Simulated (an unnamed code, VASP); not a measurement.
# YSb: VASP beside the unnamed code

File INCAR:

```
ALGO = Normal ; EDIFF = 1E-6
EDIFFG = -0.005 ; ENCUT = 600
GGA = CA ; IBRION = 2
ISIF = 3 ; ISMEAR = -1
LASPH = True ; LCHARG = False
LREAL = False ; LWAVE = False
NELM = 60 ; NSW = 100
PREC = Accurate ; SIGMA = 0.1
```

Contents of KPOINTS:

```
k-points
0
Gamma
  8 8 8
```

POSCAR

```
YSb
1.0
    0.0000000000      3.0950000000      3.0950000000
    3.0950000000      0.0000000000      3.0950000000
    3.0950000000      3.0950000000      0.0000000000
Y Sb
1 1
Direct
    0.5000000000      0.5000000000      0.5000000000
    0.0000000000      0.0000000000      0.0000000000
```

Input for the unnamed code:

```yaml
crystal:
  lattice:
    - [0.0, 3.095, 3.095]
    - [3.095, 0.0, 3.095]
    - [3.095, 3.095, 0.0]
  atoms:
    - { symbol: "Y", position: [0.5, 0.5, 0.5] }
    - { symbol: Sb, position: [0.0, 0.0, 0.0] }
basis:
  ecutwfc: 550.0
kpoints:
  mp_grid:
    grid: [8, 8, 8]
hamiltonian:
  xc: lda
  dispersion: none
scf:
  occupations:
    method: fermi_dirac
relax:
  f_tol: 0.005
  max_steps: 100
  cell: {}
```

Alike in both runs: task relaxation of cell and atoms; functional LDA; k mesh 8 × 8 × 8; no spin polarisation.

|  | VASP | unnamed code |
| --- | --- | --- |
| version | VASP 6.6.1 | unnamed code |
| potentials or method | VASP PAW LDA potentials, release 64 (Y_sv, Sb), cutoff 600 eV | plane waves, PAW |
| occupations | fermi-dirac, width 0.1 eV | fermi-dirac |
| valence electrons in the cell | 16 | 26 |

The unnamed code gave:

- relaxed volume (Å³/atom): 27.83
- relaxed length of the cell vector where the two differ most in proportion (Å): 4.286

Question: Estimate VASP's values.

Answer: Relaxed volume (Å³/atom): 27.89; relaxed length of the cell vector where the two differ most in proportion (Å): 4.289.

LDA's correlation is that of Perdew and Zunger in VASP and of Perdew and Wang (1992) in the unnamed code. VASP's potentials hold 16 valence electrons a cell and the unnamed code's 26, so a difference there can come from the potentials and not from the codes.

Neither program's run includes spin-orbit coupling.
